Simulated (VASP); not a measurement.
# CdO3 (P6/mmm) in VASP: single point with PBE

Aim: the single point of CdO3 with PBE.

Everything below comes from runs of VASP 6.6.1. Logs are shortened: lines on timing, memory, paths and dates and some standing lists are left out, and cuts for length are marked.

## (1) The cell of the first run

The structure is hexagonal, space group P6/mmm (No. 191). The conventional cell has a = 3.955 Å, b = 3.955 Å, c = 4.175 Å, α = 90.00°, β = 90.00°, γ = 120.00°. Cd (site symmetry 6/mmm) has 8 O at 2.09 to 2.28 Å within 2.8 Å. O (site symmetry -6m2) has 9 O at 2.28 to 3.09 Å and 3 Cd at 2.28 Å within 3.1 Å. O (site symmetry 6/mmm) has 2 Cd at 2.09 Å within 2.8 Å.

The cell was generated, and may not be a known phase.

## (2) Single point, PBE

File INCAR:

```
SYSTEM = CdO3
PREC = Accurate ; ENCUT = 600
EDIFF = 1E-6 ; ISMEAR = 0
SIGMA = 0.2 ; LREAL = .FALSE.
LASPH = .TRUE. ; NELM = 120
ALGO = Normal ; ISIF = 2
LWAVE = .FALSE. ; LCHARG = .TRUE.
GGA = PE ; LELF = .TRUE.
LVHAR = .TRUE. ; NBANDS = 23
GGA_COMPAT = .FALSE.
```

File KPOINTS:

```
Automatic mesh
0
G
  6 6 4
  0 0 0
```

File POSCAR:

```
CdO3
1.0
    3.9554723967     -0.0000000031      0.0000000000
   -1.9777361957      3.4255395810      0.0000000000
    0.0000000000      0.0000000000      4.1754478817
Cd O
1 3
Direct
    0.0000000000      0.0000000000      0.5000000000
    0.3333333333      0.6666666667      0.5000000000
    0.6666666667      0.3333333333      0.5000000000
    0.0000000000      0.0000000000      0.0000000000
```

Potentials or basis: VASP PAW PBE potentials, release 64 (Cd, O).

Launch:

```bash
cat potpaw_PBE.64/Cd/POTCAR potpaw_PBE.64/O/POTCAR > POTCAR
mpirun -np 1 vasp_std > vasp.out
```

OUTCAR:

```text
SYSTEM = CdO3
   PREC = Accurate
   ENCUT = 600
   EDIFF = 1E-6
   ISMEAR = 0
   LREAL = .FALSE.
   LASPH = .TRUE.
   NELM = 120
   ISIF = 2
   GGA = PE

 ion  position               nearest neighbor table
   1  0.000  0.000  0.500-   4 2.09   4 2.09   2 2.28   3 2.28   2 2.28   3 2.28   3 2.28   2 2.28

   2  0.333  0.667  0.500-   1 2.28   1 2.28   1 2.28
   3  0.667  0.333  0.500-   1 2.28   1 2.28   1 2.28
   4  0.000  0.000  0.000-   1 2.09   1 2.09

  LATTYP: Found a hexagonal cell.
 ALAT       =     3.9554723967
 C/A-ratio  =     1.0556129491

  Lattice vectors:

 A1 = (   3.9554723967,  -0.0000000031,   0.0000000000)
 A2 = (  -1.9777361957,   3.4255395810,   0.0000000000)
 A3 = (   0.0000000000,   0.0000000000,   4.1754478817)

Analysis of symmetry for initial positions (statically):
=====================================================================
 Subroutine PRICEL returns:
 Original cell was already a primitive cell.

 Routine SETGRP: Setting up the symmetry group for a
 hexagonal supercell.

 Subroutine GETGRP returns: Found 24 space group operations
 (whereof 24 operations were pure point group operations)
 out of a pool of 24 trial point group operations.

The static configuration has the point symmetry D_6h.

Analysis of symmetry for dynamics (positions and initial velocities):
=====================================================================
 Subroutine PRICEL returns:
 Original cell was already a primitive cell.

 Routine SETGRP: Setting up the symmetry group for a
 hexagonal supercell.

 Subroutine GETGRP returns: Found 24 space group operations
 (whereof 24 operations were pure point group operations)
 out of a pool of 24 trial point group operations.

The dynamic configuration has the point symmetry D_6h.

 Subroutine INISYM returns: Found 24 space group operations
 (whereof 24 operations are pure point group operations),
 and found     1 'primitive' translations

----------------------------------------------------------------------------------------

                                     Primitive cell

  volume of cell :      56.5758

  direct lattice vectors                    reciprocal lattice vectors
     3.955472397 -0.000000003  0.000000000     0.252814304  0.145962406  0.000000000
    -1.977736196  3.425539581  0.000000000     0.000000000  0.291924813  0.000000000
     0.000000000  0.000000000  4.175447882     0.000000000  0.000000000  0.239495266

  length of vectors
     3.955472397  3.955472397  4.175447882     0.291924813  0.291924813  0.239495266

  position of ions in fractional coordinates (direct lattice)
     0.000000000  0.000000000  0.500000000
     0.333333333  0.666666667  0.500000000
     0.666666667  0.333333333  0.500000000
     0.000000000  0.000000000  0.000000000

  ion indices of the primitive-cell ions
   primitive index   ion index
                 1           1
                 2           2
                 3           3
                 4           4

----------------------------------------------------------------------------------------

 KPOINTS: Automatic mesh

Automatic generation of k-mesh.
 Grid dimensions read from file:
 generate k-points for:    6    6    4

 Generating k-lattice:

  Cartesian coordinates                     Fractional coordinates (reciprocal lattice)
     0.042135717  0.024327068  0.000000000     0.166666667  0.000000000  0.000000000
     0.000000000  0.048654135  0.000000000     0.000000000  0.166666667  0.000000000
     0.000000000  0.000000000  0.059873816     0.000000000  0.000000000  0.250000000

  Length of vectors
     0.048654135  0.048654135  0.059873816

  Shift w.r.t. Gamma in fractional coordinates (k-lattice)
     0.000000000  0.000000000  0.000000000

 Subroutine IBZKPT returns following result:
 ===========================================

 Found     21 irreducible k-points:

 Following reciprocal coordinates:
            Coordinates               Weight
  0.000000  0.000000  0.000000      1.000000
  0.166667 -0.000000  0.000000      6.000000
  0.333333  0.000000  0.000000      6.000000
  0.500000 -0.000000  0.000000      3.000000
  0.166667  0.166667  0.000000      6.000000
  0.333333  0.166667  0.000000     12.000000
[... 13 lines left out ...]
  0.333333  0.166667  0.500000     12.000000
  0.333333  0.333333  0.500000      2.000000
   k-points           NKPTS =     21   k-points in BZ     NKDIM =     21   number of bands    NBANDS=     23
   number of dos      NEDOS =    301   number of ions     NIONS =      4
   total plane-waves  NPLWV =  36864
   dimension x,y,z NGX =    32 NGY =   32 NGZ =   36
   dimension x,y,z NGXF=    64 NGYF=   64 NGZF=   72
   ions per type =               1   3
   NGX,Y,Z   is equivalent  to a cutoff of  13.45, 13.45, 14.33 a.u.
   NGXF,Y,Z  is equivalent  to a cutoff of  26.90, 26.90, 28.67 a.u.
 SYSTEM =  CdO3
   PREC   = accura    normal or accurate (medium, high low for compatibility)
   ISTART =      0    job   : 0-new  1-cont  2-samecut
   ICHARG =      2    charge: 1-file 2-atom 10-const
   ISPIN  =      1    spin polarized calculation?
   LNONCOLLINEAR =      F non collinear calculations
   LSORBIT =      F    spin-orbit coupling
   LASPH  =      T    aspherical Exc in radial PAW
   ENCUT  =  600.0 eV  44.10 Ry    6.64 a.u.   7.90  7.90  8.34*2*pi/ulx,y,z
   NELM   =    120;   NELMIN=  2; NELMDL= -5     # of ELM steps
   EDIFF  = 0.1E-05   stopping-criterion for ELM
   LREAL  =      F    real-space projection
   EDIFFG = 0.1E-04   stopping-criterion for IOM
   NSW    =      0    number of steps for IOM
   IBRION =     -1    ionic relax: 0-MD 1-quasi-New 2-CG
   NFREE  =      0    steps in history (QN), initial steepest desc. (CG)
   ISIF   =      2    stress and relaxation
   ISYM   =      2    0-nonsym 1-usesym 2-fastsym
   POTIM  = 0.5000    time-step for ionic-motion
   TEBEG  =    0.0;   TEEND  =   0.0 temperature during run
   PSTRESS=    0.0 pullay stress
   NELECT =      30.0000    total number of electrons
   NUPDOWN=      -1.0000    fix difference up-down
   EMIN   =  10.00;   EMAX   =-10.00  energy-range for DOS
   EFERMI =   0.00;   METHOD = LEGACY
   ISMEAR =     0;   SIGMA  =   0.20  broadening in eV -4-tet -1-fermi 0-gaus
   EFERMI_NEDOS =   21; number of points for ismear=-14 and -15
   IALGO  =     38    algorithm
   IMIX   =      4    mixing-type and parameters
     AMIX     =   0.40;   BMIX     =  1.00
     AMIX_MAG =   1.60;   BMIX_MAG =  1.00
  volume/ion in A,a.u.               =      14.14        95.45
  Fermi-wavevector in a.u.,A,eV,Ry     =   1.325069  2.504017 23.889211  1.755807
  Thomas-Fermi vector in A             =   2.454557
   LORBIT       =      0    0 simple, 1 ext, 2 COOP (PROOUT), +10 PAW based schemes
   GGA     = PE    functional components
   LHFCALC =     F    Hartree Fock is set to
   AEXX    =    0.0000 exact exchange contribution
   IVDW    =     0    specifies the selected vdW correction
   LEPSILON=     F    determine dielectric tensor
   LRPA    =     F    only Hartree local field effects (RPA)
 non-spin polarized calculation
 Gauss-broadening in eV      SIGMA  =   0.20
  energy-cutoff  :      600.00
  volume of cell :       56.58
 maximum number of plane-waves:      1920
 NGX is ok and might be reduce to    32

 number of electron      30.0000005 magnetization

 Free energy of the ion-electron system (eV)
  ---------------------------------------------------
  ext. energy  EPLUGINS =         0.00000000
  ---------------------------------------------------
  free energy    TOTEN  =       -12.27723055 eV

  energy without entropy =      -12.11984423  energy(sigma->0) =      -12.19853739

 E-fermi :  -1.3683     XC(G=0):  -9.7099

 val. band max:       -1.3703761494   @ k =   0.1667  -0.0000   0.5000
 cond. band min:      -1.3641398019   @ k =   0.1667   0.1667   0.5000
 fundamental gap:      0.0062363476
 Fermi energy:        -1.3683491858

 k-point     1 :       0.0000    0.0000    0.0000
  band No.  band energies     occupation
      1     -19.3249      2.00000
      2     -17.5412      2.00000
      3     -16.5075      2.00000
      4      -8.9237      2.00000
      5      -8.9237      2.00000
      6      -7.6777      2.00000
[... 15 lines left out ...]
     22      13.5369      0.00000
     23      15.8182      0.00000

 k-point     2 :       0.1667   -0.0000    0.0000
  band No.  band energies     occupation
      1     -19.1572      2.00000
      2     -17.5405      2.00000
      3     -16.7508      2.00000
      4      -8.7606      2.00000
      5      -8.4866      2.00000
      6      -7.7385      2.00000
[... 15 lines left out ...]
     22      13.4324      0.00000
     23      14.1690      0.00000

 k-point     3 :       0.3333    0.0000    0.0000
  band No.  band energies     occupation
      1     -18.7183      2.00000
      2     -17.5588      2.00000
      3     -17.2738      2.00000
      4      -8.3496      2.00000
      5      -7.8455      2.00000
      6      -7.6926      2.00000
[... 15 lines left out ...]
     22      13.2395      0.00000
     23      13.8936      0.00000

 k-point     4 :       0.5000   -0.0000    0.0000
  band No.  band energies     occupation
      1     -18.3170      2.00000
      2     -17.7812      2.00000
      3     -17.4839      2.00000
      4      -8.0627      2.00000
      5      -7.8930      2.00000
      6      -7.8873      2.00000
[... 15 lines left out ...]
     22      13.3583      0.00000
     23      14.7939      0.00000

 k-point     5 :       0.1667    0.1667    0.0000
  band No.  band energies     occupation
      1     -18.8536      2.00000
      2     -17.5435      2.00000
      3     -17.1296      2.00000
      4      -8.4801      2.00000
      5      -7.8719      2.00000
      6      -7.8089      2.00000
[... 356 lines left out ...]
 k-point    19 :       0.1667    0.1667    0.5000
  band No.  band energies     occupation
      1     -18.7994      2.00000
      2     -17.2133      2.00000
      3     -17.1217      2.00000
      4      -9.0177      2.00000
      5      -8.4645      2.00000
      6      -8.0217      2.00000
[... 15 lines left out ...]
     22      12.7877      0.00000
     23      12.9733      0.00000

 k-point    20 :       0.3333    0.1667    0.5000
  band No.  band energies     occupation
      1     -18.3509      2.00000
      2     -17.6155      2.00000
      3     -17.1946      2.00000
      4      -9.0928      2.00000
      5      -8.0938      2.00000
      6      -8.0553      2.00000
[... 15 lines left out ...]
     22      12.3069      0.00000
     23      12.6348      0.00000

 k-point    21 :       0.3333    0.3333    0.5000
  band No.  band energies     occupation
      1     -17.9798      2.00000
      2     -17.9798      2.00000
      3     -17.1883      2.00000
      4      -9.1508      2.00000
      5      -8.0274      2.00000
      6      -8.0274      2.00000
[... 15 lines left out ...]
     22      11.7804      0.00000
     23      11.7804      0.00000

------------------------ aborting loop because EDIFF is reached ----------------------------------------

  FORCE on cell =-STRESS in cart. coord.  units (eV):
  Direction    XX          YY          ZZ          XY          YZ          ZX
  --------------------------------------------------------------------------------------
  -------------------------------------------------------------------------------------
  Total        0.3878579      0.3878579      0.5706404     -0.0000000      0.0000000     -0.0000000
  in kB       10.9838063     10.9838063     16.1600485     -0.0000000      0.0000000     -0.0000000
  external PRESSURE =      12.7092203 kB  Pullay stress =       0.0000000 kB

 VOLUME and BASIS-vectors are now :
 -----------------------------------------------------------------------------
  energy-cutoff  :      600.00
  volume of cell :       56.58
      direct lattice vectors                 reciprocal lattice vectors
     3.955472397 -0.000000003  0.000000000     0.252814304  0.145962406  0.000000000
    -1.977736196  3.425539581  0.000000000     0.000000000  0.291924813  0.000000000
     0.000000000  0.000000000  4.175447882     0.000000000  0.000000000  0.239495266

 POSITION                                       TOTAL-FORCE (eV/Angst)
 -----------------------------------------------------------------------------------
      0.00000      0.00000      2.08772         0.000000      0.000000      0.000000
      0.00000      2.28369      2.08772         0.000000     -0.000000      0.000000
      1.97774      1.14185      2.08772        -0.000000      0.000000     -0.000000
      0.00000      0.00000      0.00000         0.000000      0.000000      0.000000
 -----------------------------------------------------------------------------------
    total drift:                                0.000000     -0.000000     -0.000000

  FREE ENERGIE OF THE ION-ELECTRON SYSTEM (eV)
  ---------------------------------------------------
  free  energy   TOTEN  =       -12.2772305457 eV

  energy  without entropy=      -12.1198442259  energy(sigma->0) =      -12.19853739
```

Wall time 24 s (1 thread of Intel Xeon 8481C, shared host); peak memory 0.19 GiB.

What came out:

| Item | Value |
| --- | --- |
| Free energy | -12.2772 eV |
| Pressure | 1.3 GPa |
| Band gap on the k mesh | zero (bands 15 and 16 overlap by 0.58 eV) |

Levels at points of the mesh, in eV from the Fermi level:
```csv
k point,band 12,band 13,band 14,band 15,band 16,band 17,band 18,band 19
"(0.00, 0.00, 0.00)",-1.30,-1.30,-0.91,0.06,0.06,0.11,5.29,10.38
"(0.50, 0.00, 0.00)",-1.23,-0.86,-0.48,-0.39,-0.38,1.00,7.72,10.93
"(0.00, 0.00, 0.50)",-0.97,-0.83,-0.83,-0.01,-0.01,0.03,8.27,9.87
"(0.50, 0.00, 0.50)",-0.77,-0.75,-0.10,0.16,0.73,1.00,9.84,10.89
```

Caveat: the k points lie up to 0.38 Å⁻¹ apart, too coarse for converged energies and pressures of a metal; semilocal functionals underestimate gaps, and a narrow one can read as zero.
